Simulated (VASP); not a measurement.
# HfN (Fm-3m) in VASP: notebook

HfN is run at these levels: PBEsol; tasks: relaxation of cell and atoms, single point.

Everything below comes from runs of VASP 6.6.1. Logs are shortened: lines on timing, memory, paths and dates and some standing lists are left out, and cuts for length are marked.

### Step 1. The cell of the first run

It takes space group Fm-3m (No. 225, cubic). Conventional cell: a = 4.500 Å, b = 4.500 Å, c = 4.500 Å, α = 90.00°, β = 90.00°, γ = 90.00°. Hf (site symmetry m-3m) has 6 N at 2.25 Å within 3.0 Å. N (site symmetry m-3m) has 6 Hf at 2.25 Å within 3.0 Å.

### Step 2. Relaxation of cell and atoms, PBEsol

Contents of INCAR:

```
SYSTEM = HfN
PREC = Accurate
ENCUT = 600
EDIFF = 1E-7
ISMEAR = 0
SIGMA = 0.1
LREAL = .False.
LASPH = .True.
NELM = 120
ALGO = Normal
ISIF = 3
LWAVE = .False.
LCHARG = .False.
GGA = PS
IBRION = 2
NSW = 100
EDIFFG = -0.002
GGA_COMPAT = .False.
NELMIN = 4
```

Contents of KPOINTS:

```
regular mesh
0
Gamma
  16 16 16
  0 0 0
```

Contents of POSCAR:

```
HfN
1.0
    0.0000000000      2.2500000000      2.2500000000
    2.2500000000      0.0000000000      2.2500000000
    2.2500000000      2.2500000000      0.0000000000
Hf N
1 1
Direct
    0.0000000000      0.0000000000      0.0000000000
    0.5000000000      0.5000000000      0.5000000000
```

Potentials or basis: VASP PAW PBE potentials, release 64 (Hf_pv, N).

Launch:

```console
$ cat potpaw_PBE.64/Hf_pv/POTCAR potpaw_PBE.64/N/POTCAR > POTCAR
$ mpirun -np 1 vasp_std > vasp.out
```

OUTCAR:

```text
SYSTEM = HfN
   PREC = Accurate
   ENCUT = 600
   EDIFF = 1E-7
   ISMEAR = 0
   LREAL = .False.
   LASPH = .True.
   NELM = 120
   ISIF = 3
   GGA = PS
   IBRION = 2
   NSW = 100
   EDIFFG = -0.002
   NELMIN = 4

 ion  position               nearest neighbor table
   1  0.000  0.000  0.000-   2 2.25   2 2.25   2 2.25   2 2.25   2 2.25   2 2.25
   2  0.500  0.500  0.500-   1 2.25   1 2.25   1 2.25   1 2.25   1 2.25   1 2.25

  LATTYP: Found a face centered cubic cell.
 ALAT       =     4.5000000000

  Lattice vectors:

 A1 = (   0.0000000000,   2.2500000000,   2.2500000000)
 A2 = (   2.2500000000,   0.0000000000,   2.2500000000)
 A3 = (   2.2500000000,   2.2500000000,   0.0000000000)

Analysis of symmetry for initial positions (statically):
=====================================================================
 Subroutine PRICEL returns:
 Original cell was already a primitive cell.

 Routine SETGRP: Setting up the symmetry group for a
 face centered cubic supercell.

 Subroutine GETGRP returns: Found 48 space group operations
 (whereof 48 operations were pure point group operations)
 out of a pool of 48 trial point group operations.

The static configuration has the point symmetry O_h .

Analysis of symmetry for dynamics (positions and initial velocities):
=====================================================================
 Subroutine PRICEL returns:
 Original cell was already a primitive cell.

 Routine SETGRP: Setting up the symmetry group for a
 face centered cubic supercell.

 Subroutine GETGRP returns: Found 48 space group operations
 (whereof 48 operations were pure point group operations)
 out of a pool of 48 trial point group operations.

The dynamic configuration has the point symmetry O_h .

 Subroutine INISYM returns: Found 48 space group operations
 (whereof 48 operations are pure point group operations),
 and found     1 'primitive' translations

----------------------------------------------------------------------------------------

                                     Primitive cell

  volume of cell :      22.7812

  direct lattice vectors                    reciprocal lattice vectors
     0.000000000  2.250000000  2.250000000    -0.222222222  0.222222222  0.222222222
     2.250000000  0.000000000  2.250000000     0.222222222 -0.222222222  0.222222222
     2.250000000  2.250000000  0.000000000     0.222222222  0.222222222 -0.222222222

  length of vectors
     3.181980515  3.181980515  3.181980515     0.384900179  0.384900179  0.384900179

  position of ions in fractional coordinates (direct lattice)
     0.000000000  0.000000000  0.000000000
     0.500000000  0.500000000  0.500000000

  ion indices of the primitive-cell ions
   primitive index   ion index
                 1           1
                 2           2

----------------------------------------------------------------------------------------

 KPOINTS: regular mesh

Automatic generation of k-mesh.
 Grid dimensions read from file:
 generate k-points for:   16   16   16

 Generating k-lattice:

  Cartesian coordinates                     Fractional coordinates (reciprocal lattice)
    -0.013888889  0.013888889  0.013888889     0.062500000  0.000000000  0.000000000
     0.013888889 -0.013888889  0.013888889     0.000000000  0.062500000  0.000000000
     0.013888889  0.013888889 -0.013888889     0.000000000  0.000000000  0.062500000

  Length of vectors
     0.024056261  0.024056261  0.024056261

  Shift w.r.t. Gamma in fractional coordinates (k-lattice)
     0.000000000  0.000000000  0.000000000

 Subroutine IBZKPT returns following result:
 ===========================================

 Found    145 irreducible k-points:

 Following reciprocal coordinates:
            Coordinates               Weight
  0.000000  0.000000  0.000000      1.000000
  0.062500  0.000000  0.000000      8.000000
  0.125000  0.000000  0.000000      8.000000
  0.187500  0.000000  0.000000      8.000000
  0.250000  0.000000  0.000000      8.000000
  0.312500  0.000000  0.000000      8.000000
[... 16 lines left out ...]
 -0.125000  0.062500  0.000000     24.000000
 -0.062500  0.062500  0.000000     12.000000
 [... further k-points ...]
   k-points           NKPTS =    145   k-points in BZ     NKDIM =    145   number of bands    NBANDS=     11
   number of dos      NEDOS =    301   number of ions     NIONS =      2
   total plane-waves  NPLWV =  21952
   dimension x,y,z NGX =    28 NGY =   28 NGZ =   28
   dimension x,y,z NGXF=    56 NGYF=   56 NGZF=   56
   ions per type =               1   1
   NGX,Y,Z   is equivalent  to a cutoff of  14.63, 14.63, 14.63 a.u.
   NGXF,Y,Z  is equivalent  to a cutoff of  29.26, 29.26, 29.26 a.u.
 SYSTEM =  HfN
   PREC   = accura    normal or accurate (medium, high low for compatibility)
   ISTART =      0    job   : 0-new  1-cont  2-samecut
   ICHARG =      2    charge: 1-file 2-atom 10-const
   ISPIN  =      1    spin polarized calculation?
   LNONCOLLINEAR =      F non collinear calculations
   LSORBIT =      F    spin-orbit coupling
   LASPH  =      T    aspherical Exc in radial PAW
   ENCUT  =  600.0 eV  44.10 Ry    6.64 a.u.   6.36  6.36  6.36*2*pi/ulx,y,z
   NELM   =    120;   NELMIN=  4; NELMDL= -5     # of ELM steps
   EDIFF  = 0.1E-06   stopping-criterion for ELM
   LREAL  =      F    real-space projection
   EDIFFG = -.2E-02   stopping-criterion for IOM
   NSW    =    100    number of steps for IOM
   IBRION =      2    ionic relax: 0-MD 1-quasi-New 2-CG
   NFREE  =      1    steps in history (QN), initial steepest desc. (CG)
   ISIF   =      3    stress and relaxation
   ISYM   =      2    0-nonsym 1-usesym 2-fastsym
   POTIM  = 0.5000    time-step for ionic-motion
   TEBEG  =    0.0;   TEEND  =   0.0 temperature during run
   PSTRESS=    0.0 pullay stress
   NELECT =      15.0000    total number of electrons
   NUPDOWN=      -1.0000    fix difference up-down
   EMIN   =  10.00;   EMAX   =-10.00  energy-range for DOS
   EFERMI =   0.00;   METHOD = LEGACY
   ISMEAR =     0;   SIGMA  =   0.10  broadening in eV -4-tet -1-fermi 0-gaus
   EFERMI_NEDOS =   21; number of points for ismear=-14 and -15
   IALGO  =     38    algorithm
   IMIX   =      4    mixing-type and parameters
     AMIX     =   0.40;   BMIX     =  1.00
     AMIX_MAG =   1.60;   BMIX_MAG =  1.00
  volume/ion in A,a.u.               =      11.39        76.87
  Fermi-wavevector in a.u.,A,eV,Ry     =   1.424228  2.691400 27.598388  2.028424
  Thomas-Fermi vector in A             =   2.544741
   LORBIT       =      0    0 simple, 1 ext, 2 COOP (PROOUT), +10 PAW based schemes
   GGA     = PS    functional components
   LHFCALC =     F    Hartree Fock is set to
   AEXX    =    0.0000 exact exchange contribution
   IVDW    =     0    specifies the selected vdW correction
   LEPSILON=     F    determine dielectric tensor
   LRPA    =     F    only Hartree local field effects (RPA)
 conjugate gradient relaxation of ions
 non-spin polarized calculation
 Gauss-broadening in eV      SIGMA  =   0.10
  energy-cutoff  :      600.00
  volume of cell :       22.78
 maximum number of plane-waves:       778
 NGX is ok and might be reduce to    28

--------------------------------------- Ionic step        1  -------------------------------------------

 number of electron      15.0000002 magnetization

 Free energy of the ion-electron system (eV)
  ---------------------------------------------------
  ext. energy  EPLUGINS =         0.00000000
  ---------------------------------------------------
  free energy    TOTEN  =       -22.99717734 eV

  energy without entropy =      -22.99422579  energy(sigma->0) =      -22.99570157

------------------------ aborting loop because EDIFF is reached ----------------------------------------

  FORCE on cell =-STRESS in cart. coord.  units (eV):
  Direction    XX          YY          ZZ          XY          YZ          ZX
  --------------------------------------------------------------------------------------
  -------------------------------------------------------------------------------------
  Total       -0.2833005     -0.2833005     -0.2833005      0.0000000      0.0000000     -0.0000000
  in kB      -19.9241764    -19.9241764    -19.9241764      0.0000000      0.0000000     -0.0000000
  external PRESSURE =     -19.9241764 kB  Pullay stress =       0.0000000 kB

 VOLUME and BASIS-vectors are now :
 -----------------------------------------------------------------------------
  energy-cutoff  :      600.00
  volume of cell :       22.78
      direct lattice vectors                 reciprocal lattice vectors
     0.000000000  2.250000000  2.250000000    -0.222222222  0.222222222  0.222222222
     2.250000000  0.000000000  2.250000000     0.222222222 -0.222222222  0.222222222
     2.250000000  2.250000000  0.000000000     0.222222222  0.222222222 -0.222222222
[... 37 lines left out ...]
 POSITION                                       TOTAL-FORCE (eV/Angst)
 -----------------------------------------------------------------------------------
      0.00000      0.00000      0.00000        -0.000000      0.000000      0.000000
      2.23462      2.23462      2.23462         0.000000     -0.000000     -0.000000
 -----------------------------------------------------------------------------------
    total drift:                                0.000000      0.000000      0.000000

  FREE ENERGIE OF THE ION-ELECTRON SYSTEM (eV)
  ---------------------------------------------------
  free  energy   TOTEN  =       -22.9942966541 eV

  energy  without entropy=      -22.9913660969  energy(sigma->0) =      -22.99283138

--------------------------------------- Ionic step        3  -------------------------------------------

 number of electron      15.0000002 magnetization

 Free energy of the ion-electron system (eV)
  ---------------------------------------------------
  ext. energy  EPLUGINS =         0.00000000
  ---------------------------------------------------
  free energy    TOTEN  =       -22.99816753 eV

  energy without entropy =      -22.99522354  energy(sigma->0) =      -22.99669553

 E-fermi :   8.3594     XC(G=0): -12.9931

 val. band max:        8.3471139309   @ k =  -0.4375   0.3125   0.1250
 cond. band min:       8.3603153251   @ k =  -0.1250   0.0625   0.0000
 fundamental gap:      0.0132013941
 Fermi energy:         8.3593530238

 k-point     1 :       0.0000    0.0000    0.0000
  band No.  band energies     occupation
      1     -22.6188      2.00000
      2     -22.6188      2.00000
      3     -22.6188      2.00000
      4      -9.1834      2.00000
      5       5.3627      2.00000
      6       5.3627      2.00000
      7       5.3627      2.00000
      8       7.9847      2.00000
      9       7.9847      2.00000
     10       7.9847      2.00000
     11      10.3628      0.00000

 k-point     2 :       0.0625    0.0000    0.0000
  band No.  band energies     occupation
      1     -22.6629      2.00000
      2     -22.6223      2.00000
      3     -22.6223      2.00000
      4      -9.0876      2.00000
      5       4.9466      2.00000
      6       5.1157      2.00000
      7       5.1157      2.00000
      8       8.1056      1.99967
      9       8.1246      1.99910
     10       8.1246      1.99910
     11      10.6540      0.00000
[... 295 lines left out ...]
 k-point    24 :      -0.0625    0.0625    0.0000
  band No.  band energies     occupation
      1     -22.7239      2.00000
      2     -22.6449      2.00000
      3     -22.6207      2.00000
      4      -8.9341      2.00000
      5       4.3209      2.00000
      6       4.6696      2.00000
      7       4.9947      2.00000
      8       8.1629      1.99454
      9       8.1634      1.99442
     10       8.6222      0.00020
     11      10.5159      0.00000

 [... further k-points ...]

------------------------ aborting loop because EDIFF is reached ----------------------------------------

  FORCE on cell =-STRESS in cart. coord.  units (eV):
  Direction    XX          YY          ZZ          XY          YZ          ZX
  --------------------------------------------------------------------------------------
  -------------------------------------------------------------------------------------
  Total       -0.0002723     -0.0002723     -0.0002723      0.0000000      0.0000000      0.0000000
  in kB       -0.0192808     -0.0192808     -0.0192808      0.0000000      0.0000000      0.0000000
  external PRESSURE =      -0.0192808 kB  Pullay stress =       0.0000000 kB

 VOLUME and BASIS-vectors are now :
 -----------------------------------------------------------------------------
  energy-cutoff  :      600.00
  volume of cell :       22.62
      direct lattice vectors                 reciprocal lattice vectors
     0.000000000  2.244812882  2.244812882    -0.222735714  0.222735714  0.222735714
     2.244812882 -0.000000000  2.244812882     0.222735714 -0.222735714  0.222735714
     2.244812882  2.244812882 -0.000000000     0.222735714  0.222735714 -0.222735714

 POSITION                                       TOTAL-FORCE (eV/Angst)
 -----------------------------------------------------------------------------------
      0.00000      0.00000      0.00000         0.000000     -0.000000      0.000000
      2.24481      2.24481      2.24481        -0.000000      0.000000     -0.000000
 -----------------------------------------------------------------------------------
    total drift:                                0.000000      0.000000      0.000000

  FREE ENERGIE OF THE ION-ELECTRON SYSTEM (eV)
  ---------------------------------------------------
  free  energy   TOTEN  =       -22.9981675267 eV

  energy  without entropy=      -22.9952235371  energy(sigma->0) =      -22.99669553

 reached required accuracy - stopping structural energy minimisation
```

Wall time 1.8 min (1 thread of Intel Xeon 8481C, shared host); peak memory 0.21 GiB.

What came out:

```
Free energy                           : -22.9982 eV
Relaxed volume                        : 11.31 Å³/atom
Relaxed cell                          : a = 3.175 Å, b = 3.175 Å, c = 3.175 Å, α = 60.00°, β = 60.00°, γ = 60.00°
Space group after relaxing (to 0.1 Å) : Fm-3m (No. 225)
Energy gained by relaxing             : 0.5 meV/atom
Ionic steps                           : 3
Pressure after relaxing               : 0.0 GPa
Band gap on the k mesh                : zero (an odd number of electrons rules out a gap without spin polarisation)
```

The path:
| step | energy change (eV) | largest force (eV/Å) | pressure (GPa) | volume (Å³) |
| --- | --- | --- | --- | --- |
| 1 | 0.0000 | 0.0000 | -1.99 | 22.78 |
| 2 | 0.0029 | 0.0000 | 4.11 | 22.32 |
| 3 | -0.0010 | 0.0000 | 0.00 | 22.62 |

Final structure:
```
CELL_PARAMETERS angstrom
0.00000 2.24481 2.24481
2.24481 0.00000 2.24481
2.24481 2.24481 0.00000
ATOMIC_POSITIONS crystal
Hf 0.00000 0.00000 0.00000
N 0.50000 0.50000 0.50000
```

Levels at points of the mesh, in eV from the Fermi level:
```tsv
k point	band 4	band 5	band 6	band 7	band 8	band 9	band 10	band 11
(0.00, 0.00, 0.00)	-17.54	-3.00	-3.00	-3.00	-0.37	-0.37	-0.37	2.00
(0.50, 0.00, 0.00)	-14.66	-9.01	-6.26	-6.26	3.39	3.82	3.82	4.52
(0.50, 0.50, 0.00)	-16.42	-5.38	-3.92	-3.66	-3.66	4.20	5.70	5.70
```

Caveat: the PAW data sets were made with another functional, which shifts forces and pressure a little; spin-orbit coupling is left out, which moves the levels of the heavy elements; an odd number of electrons without spin polarisation forces a metal; a magnetic or distorted state may lie lower.

[end of part 1 of 2]
